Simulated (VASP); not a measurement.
Wanted: the native input for a VASP 6.6.1 run.

```
Task                   : relaxation of cell and atoms
Functional             : PBE
Potentials or basis    : VASP PAW PBE potentials, release 64 (Ge_d)
Cutoff                 : 600 eV
k mesh                 : 4 × 4 × 6
Occupations            : gaussian, width 0.1 eV
Spin                   : no spin polarisation
Dipole correction      : no
Further INCAR settings : ALGO = Normal; EDIFF = 1e-06; IBRION = 2; EDIFFG = -0.04; NSW = 90; ISIF = 3
```

The structure of Ge lies in POSCAR:

```
Ge
1.0
    6.4247267364      0.0000000000      0.0000000000
    0.0000000000      6.4247267364      0.0000000000
    0.0000000000      0.0000000000      3.0431656575
Ge
6
Direct
    0.1402585069      0.3597414931      0.2500000000
    0.8597414931      0.6402585069      0.2500000000
    0.3597414931      0.8597414931      0.7500000000
    0.6402585069      0.1402585069      0.7500000000
    0.5000000000      0.5000000000      0.0000000000
    0.0000000000      0.0000000000      0.5000000000
```

The cell was generated, and may not be a known phase.

These files were run (other wordings do the same):

INCAR

```
ALGO     = Normal         # electronic algorithm
EDIFF    = 1E-6           # SCF threshold, eV
EDIFFG   = -0.04          # ionic threshold
ENCUT    = 600            # plane-wave cutoff, eV
GGA      = PE             # functional
IBRION   = 2              # ionic algorithm
ISIF     = 3              # what is computed and relaxed
ISMEAR   = 0              # smearing method
LASPH    = T              # aspherical terms in the spheres
LCHARG   = F              # write CHGCAR
LREAL    = F              # projectors in reciprocal space
LWAVE    = F              # write WAVECAR
NELM     = 100            # most SCF steps
NSW      = 90             # ionic steps
PREC     = Accurate       # precision mode
SIGMA    = 0.1            # smearing width, eV
```

KPOINTS

```
k-points
0
Gamma
  4 4 6
```

Potentials or basis: VASP PAW PBE potentials, release 64 (Ge_d).

Command:

```sh
$ cat potpaw_PBE.64/Ge_d/POTCAR > POTCAR
$ mpirun -np 1 vasp_std > vasp.out
```

It gave:

```yaml
Relaxed_volume: 20.60 Å³/atom
Relaxed_cell: a = 6.618 Å, b = 6.618 Å, c = 2.822 Å, α = 90.00°, β = 90.00°, γ = 90.00°
Space_group_after_relaxing_to_0.1_Å: P-4n2 (No. 118)
Energy_gained_by_relaxing: 51.4 meV/atom
Ionic_steps: 8
Pressure_after_relaxing: 0.1 GPa
Largest_force_after_relaxing: 0.027 eV/Å
Band_gap_on_the_k_mesh: zero (bands 42 and 43 overlap by 2.46 eV)
```

It took 22 min on 1 thread of Intel Xeon 8259CL, with other jobs on the host, peak memory 0.33 GiB.
